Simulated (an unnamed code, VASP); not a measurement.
# Two plane-wave programs on Si2Mo

INCAR

```
SYSTEM = Si2Mo
PREC = Accurate
ENCUT = 520
EDIFF = 1E-7
ISMEAR = 0
SIGMA = 0.15
LREAL = .False.
LASPH = .True.
NELM = 80
ALGO = Normal
ISIF = 2
LWAVE = .False.
LCHARG = .False.
GGA = PS
NBANDS = 18
```

Contents of KPOINTS:

```
regular mesh
0
Gamma
  20 20 20
  0 0 0
```

POSCAR

```
Si2Mo
1.0
   -1.6349109575      1.6349109575      4.1062266000
    1.6349109575     -1.6349109575      4.1062266000
    1.6349109575      1.6349109575     -4.1062266000
Si Mo
2 1
Direct
    0.3350596655      0.3350596655      0.0000000000
    0.6649403345      0.6649403345      0.0000000000
    0.0000000000      0.0000000000      0.0000000000
```

Input for the unnamed code:

```yaml
crystal:
  lattice:
    - [-1.6349109575, 1.6349109575, 4.1062266]
    - [1.6349109575, -1.6349109575, 4.1062266]
    - [1.6349109575, 1.6349109575, -4.1062266]
  atoms:
    - { symbol: Si, position: [0.3350596655, 0.3350596655, 0.0] }
    - { symbol: Si, position: [0.6649403345, 0.6649403345, 0.0] }
    - { symbol: Mo, position: [0.0, 0.0, 0.0] }
basis:
  ecutwfc: 420
kpoints:
  mp_grid: { grid: [20, 20, 20] }
hamiltonian:
  xc: pbesol
scf:
  occupations: { method: gaussian, width: 0.15 }
output:
  forces: true
  stress: true
  eigenvalues: true
```

Change from the starting cell: strain +0.025 along x and y, +0.050 along z, atoms carried along.

Alike in both runs: task single point; functional PBEsol; k mesh 20 × 20 × 20; occupations gaussian, width 0.15 eV; no spin polarisation.

|  | VASP | unnamed code |
| --- | --- | --- |
| version | VASP 6.6.1 | unnamed code |
| potentials or method | VASP PAW PBE potentials, release 64 (Si, Mo_sv) | scalar-relativistic, plane waves, PAW |
| plane-wave cutoff (eV) | 520 | 420 |
| valence electrons in the cell | 22 | 22 |

|  | VASP | unnamed code | unnamed code less VASP |
| --- | --- | --- | --- |
| gap on the k mesh at the Fermi level (eV) | none | none | - |
| pressure (GPa) | -17.4 | -17.7 | -0.25 |
| traceless stress, the component that is largest in VASP (GPa) | -6.09 | -6.08 | +0.005 |
| rms of the force components (eV/Å) | 0.124 | 0.126 | +0.0025 |

VASP's potentials were made for PBE, not for PBEsol. Atom by atom the forces differ by 0.003 eV/Å (rms over components). A gap of «none» marks a metal or a gap that the smearing closes.

Time and hardware:

- unnamed code: 8.6 s of wall time on 2 threads of an Arm Neoverse V2, started by `dft run input.yaml --threads 2 --pin off --max-ram 5120MiB --backend cpu --events-out ev --progress --plain --runs-dir out`.

Each run was timed once on a shared host, so it is rough. A run may also have computed things that aren't shown. The unnamed code was a development build.
